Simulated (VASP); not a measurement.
# Mn (Im-3m) in VASP: a series of runs

Mn is run at these levels: PBE; tasks: single point.

Program: VASP 6.6.1. These are calculated values, not measurements. Logs are shortened: lines on timing, memory, paths and dates and some standing lists are left out, and cuts for length are marked.

## Step 1: The cell of the first run

Symmetry: Im-3m, No. 229, cubic system. Conventional cell: a = 2.802 Å, b = 2.802 Å, c = 2.802 Å, α = 90.00°, β = 90.00°, γ = 90.00°. Mn (site symmetry m-3m) has 14 Mn at 2.43 to 2.80 Å within 3.2 Å.

This isn't the form of Mn at room conditions, which is a 58-atom cubic cell.

## Step 2: Single point, PBE

Contents of INCAR:

```
ALGO = Normal
EDIFF = 1E-6
ENCUT = 520
GGA = PE
ISIF = 2
ISMEAR = -1
LASPH = T
LCHARG = T
LELF = T
LREAL = F
LVHAR = T
LWAVE = F
NBANDS = 12
NELM = 60
PREC = Accurate
SIGMA = 0.06122561905347299
```

Contents of KPOINTS:

```
k-points
0
Gamma
  55 55 55
```

Contents of POSCAR:

```
Mn
1.0
   -1.4011211675      1.4011211675      1.4011211675
    1.4011211675     -1.4011211675      1.4011211675
    1.4011211675      1.4011211675     -1.4011211675
Mn
1
Direct
    0.0000000000      0.0000000000      0.0000000000
```

Potentials or basis: VASP PAW PBE potentials, release 64 (Mn_pv).

On the command line:

```bash
$ cat potpaw_PBE.64/Mn_pv/POTCAR > POTCAR
$ mpirun -np 1 vasp_std > vasp.out
```

OUTCAR:

```text
EDIFF = 1E-6
   ENCUT = 520
   GGA = PE
   ISIF = 2
   ISMEAR = -1
   LASPH = T
   LREAL = F
   NELM = 60
   PREC = Accurate

 ion  position               nearest neighbor table
   1  0.000  0.000  0.000-

  LATTYP: Found a body centered cubic cell.
 ALAT       =     2.8022423350

  Lattice vectors:

 A1 = (  -1.4011211675,   1.4011211675,   1.4011211675)
 A2 = (   1.4011211675,  -1.4011211675,   1.4011211675)
 A3 = (   1.4011211675,   1.4011211675,  -1.4011211675)

Analysis of symmetry for initial positions (statically):
=====================================================================
 Subroutine PRICEL returns:
 Original cell was already a primitive cell.

 Routine SETGRP: Setting up the symmetry group for a
 body centered cubic supercell.

 Subroutine GETGRP returns: Found 48 space group operations
 (whereof 48 operations were pure point group operations)
 out of a pool of 48 trial point group operations.

The static configuration has the point symmetry O_h .

Analysis of symmetry for dynamics (positions and initial velocities):
=====================================================================
 Subroutine PRICEL returns:
 Original cell was already a primitive cell.

 Routine SETGRP: Setting up the symmetry group for a
 body centered cubic supercell.

 Subroutine GETGRP returns: Found 48 space group operations
 (whereof 48 operations were pure point group operations)
 out of a pool of 48 trial point group operations.

The dynamic configuration has the point symmetry O_h .

 Subroutine INISYM returns: Found 48 space group operations
 (whereof 48 operations are pure point group operations),
 and found     1 'primitive' translations

----------------------------------------------------------------------------------------

                                     Primitive cell

  volume of cell :      11.0024

  direct lattice vectors                    reciprocal lattice vectors
    -1.401121167  1.401121167  1.401121167     0.000000000  0.356857074  0.356857074
     1.401121167 -1.401121167  1.401121167     0.356857074  0.000000000  0.356857074
     1.401121167  1.401121167 -1.401121167     0.356857074  0.356857074  0.000000000

  length of vectors
     2.426813050  2.426813050  2.426813050     0.504672114  0.504672114  0.504672114

  position of ions in fractional coordinates (direct lattice)
     0.000000000  0.000000000  0.000000000

  ion indices of the primitive-cell ions
   primitive index   ion index
                 1           1

----------------------------------------------------------------------------------------

 KPOINTS: k-points

Automatic generation of k-mesh.
 Grid dimensions read from file:
 generate k-points for:   55   55   55

 Generating k-lattice:

  Cartesian coordinates                     Fractional coordinates (reciprocal lattice)
     0.000000000  0.006488310  0.006488310     0.018181818  0.000000000  0.000000000
     0.006488310  0.000000000  0.006488310     0.000000000  0.018181818  0.000000000
     0.006488310  0.006488310  0.000000000     0.000000000  0.000000000  0.018181818

  Length of vectors
     0.009175857  0.009175857  0.009175857

  Shift w.r.t. Gamma in fractional coordinates (k-lattice)
     0.000000000  0.000000000  0.000000000

 Subroutine IBZKPT returns following result:
 ===========================================

 Found   4060 irreducible k-points:

 Following reciprocal coordinates:
            Coordinates               Weight
  0.000000  0.000000  0.000000      1.000000
  0.018182  0.000000  0.000000     12.000000
  0.036364  0.000000  0.000000     12.000000
  0.054545  0.000000  0.000000     12.000000
  0.072727  0.000000  0.000000     12.000000
  0.090909  0.000000  0.000000     12.000000
[... 16 lines left out ...]
  0.400000  0.000000  0.000000     12.000000
  0.418182  0.000000  0.000000     12.000000
 [... further k-points ...]
   k-points           NKPTS =   4060   k-points in BZ     NKDIM =   4060   number of bands    NBANDS=     12
   number of dos      NEDOS =    301   number of ions     NIONS =      1
   total plane-waves  NPLWV =   5832
   dimension x,y,z NGX =    18 NGY =   18 NGZ =   18
   dimension x,y,z NGXF=    36 NGYF=   36 NGZF=   36
   ions per type =               1
   NGX,Y,Z   is equivalent  to a cutoff of  12.33, 12.33, 12.33 a.u.
   NGXF,Y,Z  is equivalent  to a cutoff of  24.66, 24.66, 24.66 a.u.
 SYSTEM =  unknown system
   PREC   = accura    normal or accurate (medium, high low for compatibility)
   ISTART =      0    job   : 0-new  1-cont  2-samecut
   ICHARG =      2    charge: 1-file 2-atom 10-const
   ISPIN  =      1    spin polarized calculation?
   LNONCOLLINEAR =      F non collinear calculations
   LSORBIT =      F    spin-orbit coupling
   LASPH  =      T    aspherical Exc in radial PAW
   ENCUT  =  520.0 eV  38.22 Ry    6.18 a.u.   4.51  4.51  4.51*2*pi/ulx,y,z
   NELM   =     60;   NELMIN=  2; NELMDL= -5     # of ELM steps
   EDIFF  = 0.1E-05   stopping-criterion for ELM
   LREAL  =      F    real-space projection
   EDIFFG = 0.1E-04   stopping-criterion for IOM
   NSW    =      0    number of steps for IOM
   IBRION =     -1    ionic relax: 0-MD 1-quasi-New 2-CG
   NFREE  =      0    steps in history (QN), initial steepest desc. (CG)
   ISIF   =      2    stress and relaxation
   ISYM   =      2    0-nonsym 1-usesym 2-fastsym
   POTIM  = 0.5000    time-step for ionic-motion
   TEBEG  =    0.0;   TEEND  =   0.0 temperature during run
   PSTRESS=    0.0 pullay stress
   NELECT =      13.0000    total number of electrons
   NUPDOWN=      -1.0000    fix difference up-down
   EMIN   =  10.00;   EMAX   =-10.00  energy-range for DOS
   EFERMI =   0.00;   METHOD = LEGACY
   ISMEAR =    -1;   SIGMA  =   0.06  broadening in eV -4-tet -1-fermi 0-gaus
   EFERMI_NEDOS =   21; number of points for ismear=-14 and -15
   IALGO  =     38    algorithm
   IMIX   =      4    mixing-type and parameters
     AMIX     =   0.40;   BMIX     =  1.00
     AMIX_MAG =   1.60;   BMIX_MAG =  1.00
  volume/ion in A,a.u.               =      11.00        74.25
  Fermi-wavevector in a.u.,A,eV,Ry     =   1.730720  3.270587 40.754799  2.995393
  Thomas-Fermi vector in A             =   2.805223
   LORBIT       =      0    0 simple, 1 ext, 2 COOP (PROOUT), +10 PAW based schemes
   GGA     = PE    functional components
   LHFCALC =     F    Hartree Fock is set to
   AEXX    =    0.0000 exact exchange contribution
   IVDW    =     0    specifies the selected vdW correction
   LEPSILON=     F    determine dielectric tensor
   LRPA    =     F    only Hartree local field effects (RPA)
 non-spin polarized calculation
  energy-cutoff  :      520.00
  volume of cell :       11.00
 maximum number of plane-waves:       321
   NGX =  9   NGY =  9   NGZ =  9

 number of electron      13.0000014 magnetization

 Free energy of the ion-electron system (eV)
  ---------------------------------------------------
  ext. energy  EPLUGINS =         0.00000000
  ---------------------------------------------------
  free energy    TOTEN  =        -8.84711535 eV

  energy without entropy =       -8.81874169  energy(sigma->0) =       -8.83292852

 E-fermi :  10.5040     XC(G=0): -13.8828

 val. band max:       10.5038472492   @ k =   0.1636   0.0364   0.0000
 cond. band min:      10.5042115540   @ k =   0.2545   0.0909  -0.0000
 fundamental gap:      0.0003643049
 Fermi energy:        10.5040017878

 k-point     1 :       0.0000    0.0000    0.0000
  band No.  band energies     occupation
      1     -37.5146      2.00000
      2     -37.5146      2.00000
      3     -37.5146      2.00000
      4       1.9652      2.00000
      5       8.9511      2.00000
      6       8.9511      2.00000
      7       8.9511      2.00000
      8      10.8273      0.01013
      9      10.8273      0.01012
     10      34.0377      0.00000
     11      34.0377      0.00000
     12      34.0377      0.00000

 k-point     2 :       0.0182    0.0000    0.0000
  band No.  band energies     occupation
      1     -37.5170      2.00000
      2     -37.5153      2.00000
      3     -37.5146      2.00000
      4       1.9798      2.00000
      5       8.9460      2.00000
      6       8.9505      2.00000
      7       8.9602      2.00000
      8      10.8215      0.01112
      9      10.8277      0.01007
     10      33.9863      0.00000
     11      34.0309      0.00000
     12      34.0436      0.00000

 k-point     3 :       0.0364    0.0000    0.0000
  band No.  band energies     occupation
      1     -37.5241      2.00000
      2     -37.5176      2.00000
      3     -37.5146      2.00000
      4       2.0235      2.00000
      5       8.9308      2.00000
      6       8.9486      2.00000
      7       8.9875      2.00000
      8      10.8046      0.01464
      9      10.8288      0.00989
     10      33.8346      0.00000
     11      34.0092      0.00000
     12      34.0611      0.00000
[... 286 lines left out ...]
 k-point    23 :       0.4000    0.0000    0.0000
  band No.  band energies     occupation
      1     -38.1552      2.00000
      2     -37.7207      2.00000
      3     -37.5172      2.00000
      4       5.6239      2.00000
      5       7.6682      2.00000
      6       9.9766      1.99964
      7      10.8074      0.01398
      8      11.0698      0.00019
      9      11.9561      0.00000
     10      21.3438      0.00000
     11      28.8207      0.00000
     12      32.6093      0.00000

 k-point    24 :       0.4182    0.0000    0.0000
  band No.  band energies     occupation
      1     -38.1763      2.00000
      2     -37.7276      2.00000
      3     -37.5173      2.00000
      4       5.6486      2.00000
      5       7.6284      2.00000
      6      10.2594      1.96386
      7      10.8432      0.00782
      8      11.0837      0.00015
      9      12.0826      0.00000
     10      20.7994      0.00000
     11      28.6469      0.00000
     12      32.3369      0.00000

 [... further k-points ...]

------------------------ aborting loop because EDIFF is reached ----------------------------------------

  FORCE on cell =-STRESS in cart. coord.  units (eV):
  Direction    XX          YY          ZZ          XY          YZ          ZX
  --------------------------------------------------------------------------------------
  -------------------------------------------------------------------------------------
  Total       -0.3747714     -0.3747714     -0.3747714     -0.0000000      0.0000000      0.0000000
  in kB      -54.5745229    -54.5745229    -54.5745229     -0.0000000      0.0000000      0.0000000
  external PRESSURE =     -54.5745229 kB  Pullay stress =       0.0000000 kB

 VOLUME and BASIS-vectors are now :
 -----------------------------------------------------------------------------
  energy-cutoff  :      520.00
  volume of cell :       11.00
      direct lattice vectors                 reciprocal lattice vectors
    -1.401121167  1.401121167  1.401121167     0.000000000  0.356857074  0.356857074
     1.401121167 -1.401121167  1.401121167     0.356857074  0.000000000  0.356857074
     1.401121167  1.401121167 -1.401121167     0.356857074  0.356857074  0.000000000

 POSITION                                       TOTAL-FORCE (eV/Angst)
 -----------------------------------------------------------------------------------
      0.00000      0.00000      0.00000        -0.000000      0.000000     -0.000000
 -----------------------------------------------------------------------------------
    total drift:                                0.000000     -0.000000      0.000000

  FREE ENERGIE OF THE ION-ELECTRON SYSTEM (eV)
  ---------------------------------------------------
  free  energy   TOTEN  =        -8.8471153517 eV

  energy  without entropy=       -8.8187416888  energy(sigma->0) =       -8.83292852
```

Run time: 4.9 min. Hardware: 1 thread of Oxide Virtual Turin-like, shared host; peak memory 0.57 GiB.

Results:

```yaml
Free_energy: -8.8471 eV
Pressure: -5.5 GPa
Band_gap_on_the_k_mesh: zero (an odd number of electrons rules out a gap without spin polarisation)
```

Caveat: the cell stands under tension; the run has no spin polarisation.

## Step 3: Single point, PBE

This run uses another cell than the first one, of 11.22 Å³/atom.

Changes to INCAR since step 2:

```diff
@@ -13,3 +13,3 @@
 NBANDS = 12
-NELM = 60
+NELM = 100
 PREC = Accurate
```

KPOINTS is that of step 2.

Contents of POSCAR:

```
Mn
1.0
   -1.4102196118      1.4102196118      1.4102196118
    1.4102196118     -1.4102196118      1.4102196118
    1.4102196118      1.4102196118     -1.4102196118
Mn
1
Direct
    0.0000000000      0.0000000000      0.0000000000
```

Potentials or basis: VASP PAW PBE potentials, release 64 (Mn_pv).

On the command line:

```bash
$ cat potpaw_PBE.64/Mn_pv/POTCAR > POTCAR
$ mpirun -np 1 vasp_std > vasp.out
```

OUTCAR:

```text
EDIFF = 1E-6
   ENCUT = 520
   GGA = PE
   ISIF = 2
   ISMEAR = -1
   LASPH = T
   LREAL = F
   NELM = 100
   PREC = Accurate

 ion  position               nearest neighbor table
   1  0.000  0.000  0.000-

  LATTYP: Found a body centered cubic cell.
 ALAT       =     2.8204392236

  Lattice vectors:

 A1 = (  -1.4102196118,   1.4102196118,   1.4102196118)
 A2 = (   1.4102196118,  -1.4102196118,   1.4102196118)
 A3 = (   1.4102196118,   1.4102196118,  -1.4102196118)

Analysis of symmetry for initial positions (statically):
=====================================================================
 Subroutine PRICEL returns:
 Original cell was already a primitive cell.

 Routine SETGRP: Setting up the symmetry group for a
 body centered cubic supercell.

 Subroutine GETGRP returns: Found 48 space group operations
 (whereof 48 operations were pure point group operations)
 out of a pool of 48 trial point group operations.

The static configuration has the point symmetry O_h .

[... 165 lines left out ...]
  band No.  band energies     occupation
      1     -37.7943      2.00000
      2     -37.7943      2.00000
      3     -37.7943      2.00000
      4       1.7854      2.00000
      5       8.7153      2.00000
      6       8.7153      2.00000
      7       8.7153      2.00000
      8      10.5433      0.01138
      9      10.5433      0.01138
     10      33.6023      0.00000
     11      33.6023      0.00000
     12      33.6023      0.00000
[... 331 lines left out ...]
 k-point    24 :       0.4182    0.0000    0.0000
  band No.  band energies     occupation
      1     -38.4152      2.00000
      2     -37.9950      2.00000
      3     -37.7965      2.00000
      4       5.4758      2.00000
      5       7.4294      2.00000
      6       9.9756      1.96765
      7      10.5549      0.00942
      8      10.7903      0.00020
      9      11.7608      0.00000
     10      20.3126      0.00000
     11      28.2194      0.00000
     12      31.7257      0.00000

 [... further k-points ...]

------------------------ aborting loop because EDIFF is reached ----------------------------------------

  FORCE on cell =-STRESS in cart. coord.  units (eV):
  Direction    XX          YY          ZZ          XY          YZ          ZX
  --------------------------------------------------------------------------------------
  -------------------------------------------------------------------------------------
  Total       -0.7122435     -0.7122435     -0.7122435      0.0000000     -0.0000000      0.0000000
  in kB     -101.7229217   -101.7229217   -101.7229217      0.0000000     -0.0000000      0.0000000
  external PRESSURE =    -101.7229217 kB  Pullay stress =       0.0000000 kB

 VOLUME and BASIS-vectors are now :
 -----------------------------------------------------------------------------
  energy-cutoff  :      520.00
  volume of cell :       11.22
      direct lattice vectors                 reciprocal lattice vectors
    -1.410219612  1.410219612  1.410219612     0.000000000  0.354554706  0.354554706
     1.410219612 -1.410219612  1.410219612     0.354554706  0.000000000  0.354554706
     1.410219612  1.410219612 -1.410219612     0.354554706  0.354554706  0.000000000

 POSITION                                       TOTAL-FORCE (eV/Angst)
 -----------------------------------------------------------------------------------
      0.00000      0.00000      0.00000        -0.000000     -0.000000      0.000000
 -----------------------------------------------------------------------------------
    total drift:                                0.000000     -0.000000      0.000000

  FREE ENERGIE OF THE ION-ELECTRON SYSTEM (eV)
  ---------------------------------------------------
  free  energy   TOTEN  =        -8.8366375596 eV

  energy  without entropy=       -8.8074729341  energy(sigma->0) =       -8.82205525
```

Run time: 5.3 min. Hardware: 1 thread of Oxide Virtual Turin-like, shared host; peak memory 0.57 GiB.

What came out:

```
Free energy            : -8.8366 eV
Pressure               : -10.2 GPa
Band gap on the k mesh : zero (an odd number of electrons rules out a gap without spin polarisation)
```

Caveat: the cell stands under tension; the run has no spin polarisation. Spin polarisation is off, so any magnetic state and its effect on volume and gap are missing.
